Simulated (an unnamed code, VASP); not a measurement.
## Al3Ni5 in VASP and in the unnamed code

```
Al Ni
1.0
     3.29112   -3.58523    0.00000
     3.29112    3.58523    0.00000
     0.00000    0.00000    3.72831
Al Ni
3 5
Direct
  0.50000 0.50000 0.00000
  0.77927 0.22073 0.50000
  0.22073 0.77927 0.50000
  0.00000 0.00000 0.00000
  0.00000 0.50000 0.00000
  0.50000 0.00000 0.00000
  0.27646 0.27646 0.50000
  0.72354 0.72354 0.50000
```

Change from the starting cell: strain -0.0300 x Voigt [0, 1, 0, 0, 0, 0], atoms carried along.

Alike in both runs: task single point; functional r2SCAN; k mesh 8 × 8 × 10; occupations gaussian, width 0.15 eV; no spin polarisation.

```csv
,VASP,unnamed code
version,VASP 6.6.1,unnamed code
potentials or method,"VASP PAW PBE potentials, release 64 (Al, Ni)","scalar-relativistic, plane waves, PAW"
plane-wave cutoff (eV),520,500
valence electrons in the cell,59,99
```

The unnamed code gave:

- gap on the k mesh at the Fermi level (eV): none
- pressure (GPa): 6.2
- traceless stress, the component that is largest in VASP (GPa): 2.75
- rms of the force components (eV/Å): 0.020

What did VASP give for the same quantities?

gap on the k mesh at the Fermi level (eV): none; pressure (GPa): 6.2; traceless stress, the component that is largest in VASP (GPa): 2.72; rms of the force components (eV/Å): 0.023.

VASP's potentials were made for PBE, not for r2SCAN. Atom by atom the forces differ by 0.004 eV/Å (rms over components). A gap of «none» marks a metal or a gap that the smearing closes. VASP's potentials hold 59 valence electrons a cell and the unnamed code's 99, so a difference there can come from the potentials and not from the codes.

Time and hardware:

- unnamed code: 55 s of wall time on 2 threads of an Intel Xeon Platinum 8259CL (Skylake/Cascade Lake), started by `dft run input.yaml --threads 2 --pin off --max-ram 5120MiB --backend cpu --events-out ev --progress --plain --runs-dir out`.

Each time is that of a single run on a host shared with other jobs, which can slow it. A run may also have computed things that aren't shown. The unnamed code was a development build. These times show the scale of the cost.
